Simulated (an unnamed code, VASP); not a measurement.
CdTe: VASP beside the unnamed code

```
CELL_PARAMETERS angstrom
0.00000 3.24718 3.24718
3.24718 0.00000 3.24718
3.24718 3.24718 0.00000
ATOMIC_POSITIONS crystal
Te 0.75000 0.75000 0.75000
Cd 0.00000 0.00000 0.00000
```

Alike in both runs: task single point; functional B3LYP5; k mesh 4 × 4 × 4; occupations fermi-dirac, width 0.05 eV; no spin polarisation.

```csv
,VASP,unnamed code
version,VASP 6.6.1,unnamed code
potentials or method,"VASP PAW PBE potentials, release 64 (Te, Cd)",unnamed-code PAW
plane-wave cutoff (eV),520,420
valence electrons in the cell,18,36
```

The unnamed code gave:

| Property | Result |
| --- | --- |
| gap on the k mesh at the Fermi level (eV) | 1.84 |
| least direct gap on the mesh (eV) | 1.84 |
| pressure (GPa) | 3.7 |

Q: Which values does VASP return?

A: gap on the k mesh at the Fermi level (eV): 1.85; least direct gap on the mesh (eV): 1.85; pressure (GPa): 3.8.

VASP's potentials were made for PBE, not for B3LYP5. The functional is the same, so the differences come from potentials, cutoffs and numerics. VASP's potentials hold 18 valence electrons a cell and the unnamed code's 36, so a difference there can come from the potentials and not from the codes.

Spin-orbit coupling is off throughout.

Run times:

- unnamed code: 22 s of wall time on 2 threads of an Arm Neoverse N1, started by `dft run input.yaml --threads 2 --pin off --max-ram 5632MiB --backend cpu --events-out ev --progress --plain --runs-dir out`.

Each time is that of a single run on a shared host, so it is rough. A time includes anything else that the run computed. The unnamed code was a development build. These times show the scale of the cost.
